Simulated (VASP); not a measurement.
# RaSbPt: single point with PBE

The system is RaSbPt.

```xyz
3
Lattice="4.6305 0.0000 0.0000 -2.3152 4.0101 0.0000 0.0000 0.0000 5.1594" Properties=species:S:1:pos:R:3 pbc="T T T"
Ra    0.0000    0.0000    0.0000
Pt    0.0000    2.6734    2.5797
Sb    2.3152    1.3367    2.5797
```

```yaml
Program: VASP 6.6.1
Task: single point
Functional: PBE
Potentials_or_basis: VASP PAW PBE potentials, release 64 (Ra_sv, Pt, Sb)
Cutoff: 520 eV
k_mesh: 8 × 8 × 8
Occupations: gaussian, width 0.05 eV
Spin: no spin polarisation
```

| Property | Result |
| --- | --- |
| Pressure | -0.3 GPa |
| Band gap on the k mesh | zero (an odd number of electrons rules out a gap without spin polarisation) |

Stress tensor (GPa, compression positive):
```
-0.29  0.00  0.00
 0.00 -0.29  0.00
 0.00  0.00 -0.19
```

Levels at points of the mesh, in eV from the Fermi level:
| k point | band 9 | band 10 | band 11 | band 12 | band 13 | band 14 | band 15 | band 16 |
| --- | --- | --- | --- | --- | --- | --- | --- | --- |
| (0.00, 0.00, 0.00) | -2.19 | -2.19 | -0.77 | 0.92 | 1.29 | 1.29 | 1.63 | 4.81 |
| (0.50, 0.00, 0.00) | -2.39 | -2.30 | -2.19 | -0.28 | -0.10 | 1.57 | 3.11 | 3.64 |
| (0.00, 0.00, 0.50) | -2.23 | -2.23 | -1.86 | 1.89 | 2.01 | 2.01 | 2.92 | 3.56 |
| (0.50, 0.00, 0.50) | -2.20 | -2.12 | -1.93 | -0.95 | -0.24 | 1.01 | 3.60 | 4.98 |

Wall time 64 s on 1 thread of AMD EPYC 9R45 96-Core Processor (Zen 5), with other jobs on the host, peak memory 0.28 GiB.

Caveat: spin-orbit coupling is left out, which moves the levels of the heavy elements.
